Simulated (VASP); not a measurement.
Set up this calculation in VASP 6.6.1, as the native input.

```yaml
Task: single point
Functional: PBE
Potentials_or_basis: VASP PAW PBE potentials, release 64 (Be, Se)
Cutoff: 600 eV
k_mesh: 8 × 8 × 8
Occupations: fermi-dirac, width 0.01 eV
Spin: no spin polarisation
Dipole_correction: no
Further_INCAR_settings: ALGO = Normal; EDIFF = 1e-06; NBANDS = 11
```

The structure of BeSe lies in POSCAR:

```
BeSe
1.0
    0.0000000000      2.5888422420      2.5888422420
    2.5888422420      0.0000000000      2.5888422420
    2.5888422420      2.5888422420      0.0000000000
Be Se
1 1
Direct
    0.0000000000      0.0000000000      0.0000000000
    0.2500000000      0.2500000000      0.2500000000
```

The input as run:

INCAR

```
PREC = Accurate
ENCUT = 600
EDIFF = 1E-6
ISMEAR = -1
SIGMA = 0.01
LREAL = False
LASPH = True
NELM = 120
ALGO = Normal
ISIF = 2
LWAVE = False
LCHARG = True
GGA = PE
LELF = True
LVHAR = True
NBANDS = 11
GGA_COMPAT = False
```

KPOINTS

```
Automatic mesh
0
Gamma
  8 8 8
```

Potentials or basis: VASP PAW PBE potentials, release 64 (Be, Se).

Run with:

```sh
$ cat potpaw_PBE.64/Be/POTCAR potpaw_PBE.64/Se/POTCAR > POTCAR
$ mpirun -np 1 vasp_std > vasp.out
```

It gave:

| Property | Result |
| --- | --- |
| Pressure | 0.2 GPa |
| Band gap on the k mesh | 2.66 eV (least direct gap 4.22 eV) |

Wall time 12 s on 1 thread of AMD EPYC 7R13 Processor (Zen 3), with other jobs on the host, peak memory 0.14 GiB.
